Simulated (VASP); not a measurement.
# RbMn3 (Fm-3m) in VASP: single point with PBE

Aim: the single point of RbMn3 with PBE.

All numbers are computed with VASP 6.6.1; they aren't measurements. Logs are shortened: lines on timing, memory, paths and dates and some standing lists are left out, and cuts for length are marked.

### 1 The cell of the first run

Symmetry: Fm-3m, No. 225, cubic system. The conventional cell has a = 7.154 Å, b = 7.154 Å, c = 7.154 Å, α = 90.00°, β = 90.00°, γ = 90.00°. Within 4.1 Å of Rb (site symmetry m-3m) lie 14 Mn at 3.10 to 3.58 Å. Mn (site symmetry m-3m) has 8 Mn at 3.10 Å and 6 Rb at 3.58 Å within 4.1 Å. Within 4.1 Å of Mn (site symmetry -43m) lie 4 Rb at 3.10 Å and 10 Mn at 3.10 to 3.58 Å.

### 2 Single point, PBE, collinear spin, ferromagnetic start

Contents of INCAR:

```
SYSTEM = RbMn3
ALGO = Normal
EDIFF = 1E-6
ENCUT = 500
GGA = PE
GGA_COMPAT = .FALSE.
ISIF = 2
ISMEAR = 0
ISPIN = 2
LASPH = .TRUE.
LCHARG = .FALSE.
LMAXMIX = 4
LORBIT = 11
LREAL = .FALSE.
LWAVE = .FALSE.
MAGMOM = 0 4 4 4
NBANDS = 36
NELM = 200
PREC = Accurate
SIGMA = 0.1
```

Contents of KPOINTS:

```
k-points
0
G
  4 4 4
  0 0 0
```

Contents of POSCAR:

```
RbMn3
1.0
    0.0000000000      3.5768980382      3.5768980382
    3.5768980382      0.0000000000      3.5768980382
    3.5768980382      3.5768980382      0.0000000000
Rb Mn
1 3
Direct
    0.0000000000      0.0000000000      0.0000000000
    0.5000000000      0.5000000000      0.5000000000
    0.2500000000      0.2500000000      0.2500000000
    0.7500000000      0.7500000000      0.7500000000
```

Potentials or basis: VASP PAW PBE potentials, release 64 (Rb_sv, Mn_pv).

On the command line:

```
> cat potpaw_PBE.64/Rb_sv/POTCAR potpaw_PBE.64/Mn_pv/POTCAR > POTCAR
> mpirun -np 1 vasp_std > vasp.out
```

OUTCAR:

```text
SYSTEM = RbMn3
   EDIFF = 1E-6
   ENCUT = 500
   GGA = PE
   ISIF = 2
   ISMEAR = 0
   ISPIN = 2
   LASPH = .TRUE.
   LORBIT = 11
   LREAL = .FALSE.
   NELM = 200
   PREC = Accurate

 ion  position               nearest neighbor table
   1  0.000  0.000  0.000-   4 3.10   4 3.10   4 3.10   3 3.10   4 3.10   3 3.10   3 3.10   3 3.10
                             2 3.58   2 3.58   2 3.58   2 3.58   2 3.58   2 3.58
   2  0.500  0.500  0.500-   3 3.10   3 3.10   3 3.10   3 3.10   4 3.10   4 3.10   4 3.10   4 3.10
                             1 3.58   1 3.58   1 3.58   1 3.58   1 3.58   1 3.58
   3  0.250  0.250  0.250-   1 3.10   1 3.10   1 3.10   1 3.10   2 3.10   2 3.10   2 3.10   2 3.10

   4  0.750  0.750  0.750-   2 3.10   2 3.10   2 3.10   1 3.10   2 3.10   1 3.10   1 3.10   1 3.10

  LATTYP: Found a face centered cubic cell.
 ALAT       =     7.1537960764

  Lattice vectors:

 A1 = (   0.0000000000,   3.5768980382,   3.5768980382)
 A2 = (   3.5768980382,   0.0000000000,   3.5768980382)
 A3 = (   3.5768980382,   3.5768980382,   0.0000000000)

Analysis of symmetry for initial positions (statically):
=====================================================================
 Subroutine PRICEL returns:
 Original cell was already a primitive cell.

 Routine SETGRP: Setting up the symmetry group for a
 face centered cubic supercell.

 Subroutine GETGRP returns: Found 48 space group operations
 (whereof 48 operations were pure point group operations)
 out of a pool of 48 trial point group operations.

The static configuration has the point symmetry O_h .

Analysis of symmetry for dynamics (positions and initial velocities):
=====================================================================
 Subroutine PRICEL returns:
 Original cell was already a primitive cell.

 Routine SETGRP: Setting up the symmetry group for a
 face centered cubic supercell.

 Subroutine GETGRP returns: Found 48 space group operations
 (whereof 48 operations were pure point group operations)
 out of a pool of 48 trial point group operations.

The dynamic configuration has the point symmetry O_h .

Analysis of structural, dynamic, and magnetic symmetry:
=====================================================================
 Subroutine PRICEL returns:
 Original cell was already a primitive cell.

 Routine SETGRP: Setting up the symmetry group for a
 face centered cubic supercell.

 Subroutine GETGRP returns: Found 48 space group operations
 (whereof 48 operations were pure point group operations)
 out of a pool of 48 trial point group operations.

The overall configuration has the point symmetry O_h .

 Subroutine INISYM returns: Found 48 space group operations
 (whereof 48 operations are pure point group operations),
 and found     1 'primitive' translations

----------------------------------------------------------------------------------------

                                     Primitive cell

  volume of cell :      91.5271

  direct lattice vectors                    reciprocal lattice vectors
     0.000000000  3.576898038  3.576898038    -0.139785925  0.139785925  0.139785925
     3.576898038  0.000000000  3.576898038     0.139785925 -0.139785925  0.139785925
     3.576898038  3.576898038  0.000000000     0.139785925  0.139785925 -0.139785925

  length of vectors
     5.058497717  5.058497717  5.058497717     0.242116324  0.242116324  0.242116324

  position of ions in fractional coordinates (direct lattice)
     0.000000000  0.000000000  0.000000000
     0.500000000  0.500000000  0.500000000
     0.250000000  0.250000000  0.250000000
     0.750000000  0.750000000  0.750000000

  ion indices of the primitive-cell ions
   primitive index   ion index
                 1           1
                 2           2
                 3           3
                 4           4

----------------------------------------------------------------------------------------

 KPOINTS: k-points

Automatic generation of k-mesh.
 Grid dimensions read from file:
 generate k-points for:    4    4    4

 Generating k-lattice:

  Cartesian coordinates                     Fractional coordinates (reciprocal lattice)
    -0.034946481  0.034946481  0.034946481     0.250000000  0.000000000  0.000000000
     0.034946481 -0.034946481  0.034946481     0.000000000  0.250000000  0.000000000
     0.034946481  0.034946481 -0.034946481     0.000000000  0.000000000  0.250000000

  Length of vectors
     0.060529081  0.060529081  0.060529081

  Shift w.r.t. Gamma in fractional coordinates (k-lattice)
     0.000000000  0.000000000  0.000000000

 Subroutine IBZKPT returns following result:
 ===========================================

 Found      8 irreducible k-points:

 Following reciprocal coordinates:
            Coordinates               Weight
  0.000000  0.000000  0.000000      1.000000
  0.250000  0.000000  0.000000      8.000000
  0.500000  0.000000  0.000000      4.000000
  0.250000  0.250000  0.000000      6.000000
  0.500000  0.250000  0.000000     24.000000
 -0.250000  0.250000  0.000000     12.000000
  0.500000  0.500000  0.000000      3.000000
 -0.250000  0.500000  0.250000      6.000000
   k-points           NKPTS =      8   k-points in BZ     NKDIM =      8   number of bands    NBANDS=     36
   number of dos      NEDOS =    301   number of ions     NIONS =      4
   total plane-waves  NPLWV =  64000
   dimension x,y,z NGX =    40 NGY =   40 NGZ =   40
   dimension x,y,z NGXF=    80 NGYF=   80 NGZF=   80
   ions per type =               1   3
   NGX,Y,Z   is equivalent  to a cutoff of  13.15, 13.15, 13.15 a.u.
   NGXF,Y,Z  is equivalent  to a cutoff of  26.29, 26.29, 26.29 a.u.
 SYSTEM =  RbMn3
   PREC   = accura    normal or accurate (medium, high low for compatibility)
   ISTART =      0    job   : 0-new  1-cont  2-samecut
   ICHARG =      2    charge: 1-file 2-atom 10-const
   ISPIN  =      2    spin polarized calculation?
   LNONCOLLINEAR =      F non collinear calculations
   LSORBIT =      F    spin-orbit coupling
   LASPH  =      T    aspherical Exc in radial PAW
   ENCUT  =  500.0 eV  36.75 Ry    6.06 a.u.   9.22  9.22  9.22*2*pi/ulx,y,z
   NELM   =    200;   NELMIN=  2; NELMDL= -5     # of ELM steps
   EDIFF  = 0.1E-05   stopping-criterion for ELM
   LREAL  =      F    real-space projection
   EDIFFG = 0.1E-04   stopping-criterion for IOM
   NSW    =      0    number of steps for IOM
   IBRION =     -1    ionic relax: 0-MD 1-quasi-New 2-CG
   NFREE  =      0    steps in history (QN), initial steepest desc. (CG)
   ISIF   =      2    stress and relaxation
   ISYM   =      2    0-nonsym 1-usesym 2-fastsym
   POTIM  = 0.5000    time-step for ionic-motion
   TEBEG  =    0.0;   TEEND  =   0.0 temperature during run
   PSTRESS=    0.0 pullay stress
   NELECT =      48.0000    total number of electrons
   NUPDOWN=      -1.0000    fix difference up-down
   EMIN   =  10.00;   EMAX   =-10.00  energy-range for DOS
   EFERMI =   0.00;   METHOD = LEGACY
   ISMEAR =     0;   SIGMA  =   0.10  broadening in eV -4-tet -1-fermi 0-gaus
   EFERMI_NEDOS =   21; number of points for ismear=-14 and -15
   IALGO  =     38    algorithm
   IMIX   =      4    mixing-type and parameters
     AMIX     =   0.40;   BMIX     =  1.00
     AMIX_MAG =   1.60;   BMIX_MAG =  1.00
  volume/ion in A,a.u.               =      22.88       154.41
  Fermi-wavevector in a.u.,A,eV,Ry     =   1.320197  2.494810 23.713862  1.742920
  Thomas-Fermi vector in A             =   2.450040
   LORBIT       =     11    0 simple, 1 ext, 2 COOP (PROOUT), +10 PAW based schemes
   GGA     = PE    functional components
   LHFCALC =     F    Hartree Fock is set to
   AEXX    =    0.0000 exact exchange contribution
   IVDW    =     0    specifies the selected vdW correction
   LEPSILON=     F    determine dielectric tensor
   LRPA    =     F    only Hartree local field effects (RPA)
 spin polarized calculation
 Gauss-broadening in eV      SIGMA  =   0.10
  energy-cutoff  :      500.00
  volume of cell :       91.53
 maximum number of plane-waves:      2346
 NGX is ok and might be reduce to    40
   NGX = 19   NGY = 19   NGZ = 19

 number of electron      48.0000000 magnetization      12.5268095

 Free energy of the ion-electron system (eV)
  ---------------------------------------------------
  ext. energy  EPLUGINS =         0.00000000
  ---------------------------------------------------
  free energy    TOTEN  =       -22.00711901 eV

  energy without entropy =      -21.97360265  energy(sigma->0) =      -21.99036083

 E-fermi :   4.0034     XC(G=0):  -9.9881

 val. band max:        3.9982947192   @ k =   0.0000   0.0000   0.0000
 cond. band min:       4.0054475227   @ k =   0.5000   0.0000   0.0000
 fundamental gap:      0.0071528035
 Fermi energy:         4.0034387464

 spin component 1

 k-point     1 :       0.0000    0.0000    0.0000
  band No.  band energies     occupation
      1     -46.0199      1.00000
      2     -46.0199      1.00000
      3     -46.0199      1.00000
      4     -46.0189      1.00000
      5     -46.0189      1.00000
      6     -46.0189      1.00000
[... 301 lines left out ...]
     35       9.8326      0.00000
     36      10.0743      0.00000
 Fermi energy:         4.0034387464

 spin component 2

 k-point     1 :       0.0000    0.0000    0.0000
  band No.  band energies     occupation
      1     -41.8412      1.00000
      2     -41.8412      1.00000
      3     -41.8412      1.00000
      4     -41.8400      1.00000
      5     -41.8400      1.00000
      6     -41.8400      1.00000
[... 301 lines left out ...]
     35      10.5537      0.00000
     36      10.7307      0.00000

------------------------ aborting loop because EDIFF is reached ----------------------------------------

  FORCE on cell =-STRESS in cart. coord.  units (eV):
  Direction    XX          YY          ZZ          XY          YZ          ZX
  --------------------------------------------------------------------------------------
  -------------------------------------------------------------------------------------
  Total        0.6649781      0.6649781      0.6649781      0.0000000      0.0000000     -0.0000000
  in kB       11.6404098     11.6404098     11.6404098      0.0000000      0.0000000     -0.0000000
  external PRESSURE =      11.6404098 kB  Pullay stress =       0.0000000 kB

 VOLUME and BASIS-vectors are now :
 -----------------------------------------------------------------------------
  energy-cutoff  :      500.00
  volume of cell :       91.53
      direct lattice vectors                 reciprocal lattice vectors
     0.000000000  3.576898038  3.576898038    -0.139785925  0.139785925  0.139785925
     3.576898038  0.000000000  3.576898038     0.139785925 -0.139785925  0.139785925
     3.576898038  3.576898038  0.000000000     0.139785925  0.139785925 -0.139785925

 POSITION                                       TOTAL-FORCE (eV/Angst)
 -----------------------------------------------------------------------------------
      0.00000      0.00000      0.00000        -0.000000     -0.000000      0.000000
      3.57690      3.57690      3.57690        -0.000000     -0.000000      0.000000
      1.78845      1.78845      1.78845         0.000000      0.000000     -0.000000
      5.36535      5.36535      5.36535        -0.000000      0.000000     -0.000000
 -----------------------------------------------------------------------------------
    total drift:                               -0.000000     -0.000000      0.000000

  FREE ENERGIE OF THE ION-ELECTRON SYSTEM (eV)
  ---------------------------------------------------
  free  energy   TOTEN  =       -22.0071190106 eV

  energy  without entropy=      -21.9736026477  energy(sigma->0) =      -21.99036083

 total charge

# of ion       s       p       d       tot
------------------------------------------
    1        1.987   5.282   0.118   7.388
    2        0.326   6.119   4.896  11.341
    3        0.325   6.095   4.940  11.360
    4        0.325   6.095   4.940  11.360
--------------------------------------------------
tot          2.963  23.592  14.894  41.450

 magnetization (x)

# of ion       s       p       d       tot
------------------------------------------
    1       -0.006   0.043  -0.014   0.022
    2        0.030   0.014   3.917   3.961
    3        0.029   0.008   3.920   3.957
    4        0.029   0.008   3.920   3.957
--------------------------------------------------
tot          0.082   0.073  11.742  11.896
```

Wall time 72 s (1 thread of Intel Xeon (Emerald Rapids), shared host); peak memory 0.29 GiB.

What came out:

| Item | Value |
| --- | --- |
| Free energy | -22.0071 eV |
| Pressure | 1.2 GPa |
| Net moment | 12.53 μB per cell |
| Site moments | Rb +0.02; Mn +3.96 μB |
| Valence electrons inside the program's atomic spheres | Rb 7.39; Mn 11.34, 11.36 (each value once) |

Caveat: the k points lie up to 0.38 Å⁻¹ apart.
